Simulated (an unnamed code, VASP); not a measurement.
# One calculation of Au, two programs

Contents of INCAR:

```
PREC = Accurate
ENCUT = 520
EDIFF = 1E-6
ISMEAR = 0
SIGMA = 0.15
LREAL = F
LASPH = T
NELM = 80
ALGO = Fast
ISIF = 2
LWAVE = F
LCHARG = T
GGA = PS
LELF = T
LVHAR = T
NBANDS = 18
```

KPOINTS

```
regular mesh
0
Gamma
  16 16 12
```

POSCAR

```
Au
1.0
    0.0000000000     -2.0455000000     -2.0455000000
    0.0000000000      2.0455000000     -2.0455000000
    4.0910000000      0.0000000000      0.0000000000
Au
2
Direct
    0.5345688967      0.5000000000      0.5000000000
   -0.0345688967      0.0000000000      0.0000000000
```

Input for the unnamed code:

```yaml
crystal:
  lattice:
    - [0.0, -2.0455, -2.0455]
    - [0.0, 2.0455, -2.0455]
    - [4.091, 0.0, 0.0]
  atoms:
    - { symbol: Au, position: [0.5345688967, 0.5, 0.5] }
    - { symbol: Au, position: [-0.0345688967, 0.0, 0.0] }
basis:
  ecutwfc: 420
kpoints:
  mp_grid: { grid: [16, 16, 12] }
hamiltonian:
  xc: pbesol
scf:
  occupations: { method: gaussian, width: 0.15 }
output:
  forces: true
  stress: true
  eigenvalues: true
```

Change from the starting cell: mode 4 (85.4 1/cm) frozen in, largest displacement -0.100 Å.

Alike in both runs: task single point; functional PBEsol; k mesh 16 × 16 × 12; occupations gaussian, width 0.15 eV; no spin polarisation.

|  | VASP | unnamed code |
| --- | --- | --- |
| version | VASP 6.6.1 | unnamed code |
| potentials or method | VASP PAW PBE potentials, release 64 (Au) | scalar-relativistic, plane waves, PAW |
| plane-wave cutoff (eV) | 520 | 420 |
| valence electrons in the cell | 22 | 38 |

The unnamed code gave:

- gap on the k mesh at the Fermi level (eV): none
- pressure (GPa): 0.4
- traceless stress, the component that is largest in VASP (GPa): 1.26
- rms of the force components (eV/Å): 0.293

Q: Which values does VASP return?

A: gap on the k mesh at the Fermi level (eV): none; pressure (GPa): 0.1; traceless stress, the component that is largest in VASP (GPa): 1.25; rms of the force components (eV/Å): 0.292.

VASP's potentials were made for PBE, not for PBEsol. Atom by atom the forces differ by 0.001 eV/Å (rms over components). A gap of «none» marks a metal or a gap that the smearing closes. VASP's potentials hold 22 valence electrons a cell and the unnamed code's 38, so a difference there can come from the potentials and not from the codes.

Neither program's run includes spin-orbit coupling.

How long it took:

|  | unnamed code | VASP |
| --- | --- | --- |
| wall time | 3.2 s | not given |
| run on | 2 threads | 1 core |
| processor | AMD EPYC 9R45 (Zen 5) | Intel Xeon 6975P-C (Granite Rapids) |
| launch command | `dft run input.yaml --threads 2 --pin off --max-ram 5120MiB --backend cpu --events-out ev --progress --plain --runs-dir out` | `mpirun -np 1 vasp_std > vasp.out` |

Each time is that of a single run on a shared host, so it is rough. A run may also have computed things that aren't shown. The unnamed code was a development build.
